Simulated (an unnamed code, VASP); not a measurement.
AlN in VASP and in the unnamed code

INCAR

```
SYSTEM = AlN
PREC     = Accurate       ! precision mode
ENCUT    = 600            ! plane-wave cutoff, eV
EDIFF    = 1E-7           ! SCF threshold, eV
ISMEAR   = 0              ! smearing method
SIGMA    = 0.02           ! smearing width, eV
LREAL    = .False.        ! projectors in reciprocal space
LASPH    = .True.         ! aspherical terms in the spheres
NELM     = 120            ! most SCF steps
ALGO     = Normal         ! electronic algorithm
ISIF     = 3              ! what is computed and relaxed
LWAVE    = .False.        ! write WAVECAR
LCHARG   = .False.        ! write CHGCAR
GGA      = CA             ! functional
IBRION   = 2              ! ionic algorithm
NSW      = 100            ! ionic steps
EDIFFG   = -0.002         ! ionic threshold
GGA_COMPAT= .False.      
NELMIN   = 4
```

Contents of KPOINTS:

```
Automatic mesh
0
Gamma
  8 8 8
  0 0 0
```

Contents of POSCAR:

```
AlN
1.0
    0.0000000000      2.1900000000      2.1900000000
    2.1900000000      0.0000000000      2.1900000000
    2.1900000000      2.1900000000      0.0000000000
Al N
1 1
Direct
    0.0000000000      0.0000000000      0.0000000000
    0.2500000000      0.2500000000      0.2500000000
```

Input for the unnamed code:

```yaml
crystal:
  lattice:
    - [0.0, 2.19, 2.19]
    - [2.19, 0.0, 2.19]
    - [2.19, 2.19, 0.0]
  atoms:
    - { symbol: Al, position: [0.0, 0.0, 0.0] }
    - { symbol: "N", position: [0.25, 0.25, 0.25] }
basis:
  ecutwfc: 420
kpoints:
  mp_grid: { grid: [8, 8, 8] }
hamiltonian:
  xc: lda
  pseudopotentials: { kind: paw, paw: { folder: soft_1 } }
scf:
  occupations: { method: gaussian, width: 0.02 }
output:
  forces: true
  stress: true
  eigenvalues: true
relax:
  adjacent_minimum: "off"
  f_tol: 0.002
  max_steps: 80
  cell: { stress_tol: 0.02 }
```

Alike in both runs: task relaxation of cell and atoms; functional LDA; k mesh 8 × 8 × 8; occupations gaussian, width 0.02 eV; no spin polarisation.

```csv
,VASP,unnamed code
version,VASP 6.6.1,unnamed code
potentials or method,"VASP PAW LDA potentials, release 64 (Al, N), cutoff 600 eV","scalar-relativistic, plane waves, PAW"
valence electrons in the cell,8,8
```

```csv
,VASP,unnamed code,unnamed code less VASP
"gap on the k mesh at the Fermi level, each at its own relaxed structure (eV)",3.23,3.25,+0.020
relaxed volume (Å³/atom),10.26,10.23,-0.028
relaxed cell length with the largest relative difference (Å),3.073,3.070,-0.0028
```

LDA's correlation is that of Perdew and Zunger in VASP and of Perdew and Wang (1992) in the unnamed code.

Run times:

|  | VASP | unnamed code |
| --- | --- | --- |
| wall time | not given | 2.3 s |
| run on | 1 core | 4 threads |
| processor | AMD EPYC 7R13 | AMD EPYC 7R43 (Zen 3) |
| launch command | `mpirun -np 1 vasp_std > vasp.out` | `dft run input.yaml --threads 4 --pin off --max-ram 10240MiB --backend cpu --events-out ev --progress --plain --runs-dir out` |

Each run was timed once on a shared host, so it is rough. The unnamed code's time covers its whole relaxation, of 7 steps. The unnamed code was a development build. These times show the scale of the cost.
